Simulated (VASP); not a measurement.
Here is a VASP 6.6.1 calculation.

File INCAR:

```
PREC = Accurate
ENCUT = 520
EDIFF = 1E-6
ISMEAR = 0
SIGMA = 0.1
LREAL = F
LASPH = T
NELM = 100
ALGO = Fast
ISIF = 2
LWAVE = F
LCHARG = F
GGA = PE
NBANDS = 14
```

File KPOINTS:

```
Automatic mesh
0
Gamma
  18 18 18
```

The input POSCAR:

```
BeHg
1.0
    1.5770364849      0.9105024391      3.7811037802
   -1.5770364849      0.9105024391      3.7811037802
    0.0000000000     -1.8210048781      3.7811037802
Be Hg
1 1
Direct
    0.0000000000      0.0000000000      0.0000000000
    0.5000000000      0.5000000000      0.5000000000
```

Potentials or basis: VASP PAW PBE potentials, release 64 (Be, Hg).

Launch:

```bash
$ cat potpaw_PBE.64/Be/POTCAR potpaw_PBE.64/Hg/POTCAR > POTCAR
$ mpirun -np 1 vasp_std > vasp.out
```

Q: What does it give for the band gap on the k mesh?

A: Zero (bands 7 and 8 overlap by 2.89 eV).

Q: What does it give for the pressure?

A: 0.5 GPa.

Stress tensor (GPa, compression positive):
```
0.50 0.00 0.00
0.00 0.50 0.00
0.00 0.00 0.37
```

Caveat: spin-orbit coupling is left out, which moves the levels of the heavy elements.

Timing: the PBE single point behind this (2 atoms in its input) needed 2.9 min (wall time) on one MPI rank of Intel Xeon Platinum 8259CL (Skylake/Cascade Lake). The host was shared with other jobs.
